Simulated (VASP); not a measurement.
YHf3, 4 atoms in the cell. Symmetry: Pm-3m, No. 221, cubic system. Conventional cell: a = 4.529 Å, b = 4.529 Å, c = 4.529 Å, α = 90.00°, β = 90.00°, γ = 90.00°. Y (site symmetry m-3m) has 12 Hf at 3.20 Å within 4.2 Å. Hf (site symmetry 4/mmm) has 4 Y at 3.20 Å and 8 Hf at 3.20 Å within 4.2 Å. 

* Program: VASP 6.6.1
* Task: single point
* Functional: PBEsol
* Potentials or basis: VASP PAW PBE potentials, release 64 (Y_sv, Hf_pv)
* Cutoff: 500 eV
* k mesh: 5 × 5 × 5
* Occupations: fermi-dirac, width 0.1 eV
* Spin: no spin polarisation
* Dipole correction: no
* Further INCAR settings: ALGO = Normal; EDIFF = 1e-06; NBANDS = 28

Potentials or basis: VASP PAW PBE potentials, release 64 (Y_sv, Hf_pv).

Launch:

```bash
$ cat potpaw_PBE.64/Y_sv/POTCAR potpaw_PBE.64/Hf_pv/POTCAR > POTCAR
$ mpirun -np 1 vasp_std > vasp.out
```

Hardware: 1 thread of Intel Xeon 8481C (shared host).

Question: How long does it take, and how much memory?

Answer: It took 22 s on 1 thread of Intel Xeon 8481C, with other jobs on the host, peak memory 0.22 GiB. Counts: scf iterations 13, k points 10.
